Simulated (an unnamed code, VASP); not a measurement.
## Two plane-wave programs on InSb

```
CELL_PARAMETERS angstrom
0.06794 3.28186 3.28186
3.28186 0.06794 3.28186
3.28186 3.28186 0.06794
ATOMIC_POSITIONS crystal
In 0.00169 0.00169 0.00169
Sb 0.24831 0.24831 0.24831
```

Change from the starting cell: epitaxial_111 strain -2.0%.

Alike in both runs: task single point; functional r2SCAN; k mesh 6 × 6 × 6; occupations fermi-dirac, width 0.02 eV; no spin polarisation.

```csv
,VASP,unnamed code
version,VASP 6.6.1,unnamed code
potentials or method,"VASP PAW PBE potentials, release 64 (In_d, Sb)","plane waves, PAW"
plane-wave cutoff (eV),520,500
valence electrons in the cell,18,28
```

```csv
,VASP,unnamed code,unnamed code less VASP
pressure (GPa),1.3,1.3,+0.01
"traceless stress, the component that is largest in VASP (GPa)",-0.65,-0.65,+0.002
```

VASP's potentials were made for PBE, not for r2SCAN. VASP's potentials hold 18 valence electrons a cell and the unnamed code's 28, so a difference there can come from the potentials and not from the codes.

Neither program's run includes spin-orbit coupling.

Run times:

- unnamed code: 4.8 s of wall time on 2 threads of an AMD EPYC 7R13 (Zen 3), started by `dft run input.yaml --threads 2 --pin off --max-ram 29491MiB --backend cpu --events-out ev --progress --plain --runs-dir out`.

Each time is that of a single run on a shared host, so it is rough. A run may also have computed things that aren't shown. The unnamed code was a development build.
